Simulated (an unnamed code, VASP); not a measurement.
**Two plane-wave programs on Hf4N**

File INCAR:

```
PREC = Accurate ; ENCUT = 520
EDIFF = 1E-7 ; ISMEAR = 0
SIGMA = 0.1 ; LREAL = F
LASPH = T ; NELM = 80
ALGO = Normal ; ISIF = 2
LWAVE = F ; LCHARG = T
LDIPOL = T ; IDIPOL = 3
DIPOL = 0.5 0.5 0.307 ; GGA = PE
IVDW = 12 ; LELF = T
LVHAR = T ; LVACPOTAV = T
NBANDS = 56
```

Contents of KPOINTS:

```
regular mesh
0
Gamma
  4 6 1
```

File POSCAR:

```
Hf4N
1.0
    6.3423521406      0.0000000000      0.0000000000
    0.0000000000      5.0167614026      0.0000000000
    0.0000000000      0.0000000000     22.1665201410
Hf N
8 2
Direct
    0.0000000000      0.7500000000      0.1804523206
    0.5000000000      0.7500000000      0.1804523206
    0.2500000000      0.2500000000      0.2217506242
    0.7500000000      0.2500000000      0.2217506242
    0.2500000000      0.7500000000      0.2964821324
    0.7500000000      0.7500000000      0.2964821324
    0.0000000000      0.2500000000      0.3368377216
    0.5000000000      0.2500000000      0.3368377216
    0.0000000000      0.2500000000      0.4721769621
    0.0000000000      0.2500000000      0.5218013503
```

Input for the unnamed code:

```yaml
crystal:
  lattice:
    - [6.3423521406, 0.0, 0.0]
    - [0.0, 5.0167614026, 0.0]
    - [0.0, 0.0, 22.166520141]
  atoms:
    - { symbol: Hf, position: [0.0, 0.75, 0.1804523206] }
    - { symbol: Hf, position: [0.5, 0.75, 0.1804523206] }
    - { symbol: Hf, position: [0.25, 0.25, 0.2217506242] }
    - { symbol: Hf, position: [0.75, 0.25, 0.2217506242] }
    - { symbol: Hf, position: [0.25, 0.75, 0.2964821324] }
    - { symbol: Hf, position: [0.75, 0.75, 0.2964821324] }
    - { symbol: Hf, position: [0.0, 0.25, 0.3368377216] }
    - { symbol: Hf, position: [0.5, 0.25, 0.3368377216] }
    - { symbol: "N", position: [0.0, 0.25, 0.4721769621] }
    - { symbol: "N", position: [0.0, 0.25, 0.5218013503] }
basis:
  ecutwfc: 420
kpoints:
  mp_grid: { grid: [4, 6, 1] }
hamiltonian:
  xc: pbe
  dispersion: d3bj
scf:
  occupations: { method: gaussian, width: 0.1 }
output:
  forces: true
  eigenvalues: true
efield:
  axis: 3
  dipole_correction: true
  ramp_width: 0.04
```

Alike in both runs: task single point; functional PBE; dispersion D3(BJ); k mesh 4 × 6 × 1; occupations gaussian, width 0.1 eV; no spin polarisation.

|  | VASP | unnamed code |
| --- | --- | --- |
| version | VASP 6.6.1 | unnamed code |
| potentials or method | VASP PAW PBE potentials, release 64 (Hf_pv, N) | scalar-relativistic, plane waves, PAW |
| plane-wave cutoff (eV) | 520 | 420 |
| valence electrons in the cell | 90 | 218 |

|  | VASP | unnamed code | unnamed code less VASP |
| --- | --- | --- | --- |
| gap on the k mesh at the Fermi level (eV) | none | none | - |
| rms of the force components (eV/Å) | 0.754 | 0.320 | -0.4334 |
| work function, face that differs most (eV) | 3.82 | 3.82 | -0.004 |

Atom by atom the forces differ by 0.462 eV/Å (rms over components). A gap of «none» marks a metal or a gap that the smearing closes. VASP's potentials hold 90 valence electrons a cell and the unnamed code's 218, so a difference there can come from the potentials and not from the codes.

Neither program's run includes spin-orbit coupling. Noted on VASP's run: the standard files for N, O and F lose accuracy on very short bonds.

Time and hardware:

|  | unnamed code | VASP |
| --- | --- | --- |
| wall time | 55 s | not given |
| run on | 4 threads | 1 core |
| processor | Arm Neoverse N1 | Intel Xeon 6975P-C (Granite Rapids) |
| launch command | `dft run input.yaml --threads 4 --pin off --max-ram 12288MiB --backend cpu --events-out ev --progress --plain --runs-dir out` | `mpirun -np 1 vasp_std > vasp.out` |

Each run was timed once on a host shared with other jobs, which can slow it. A run may also have computed things that aren't shown. The unnamed code was a development build.
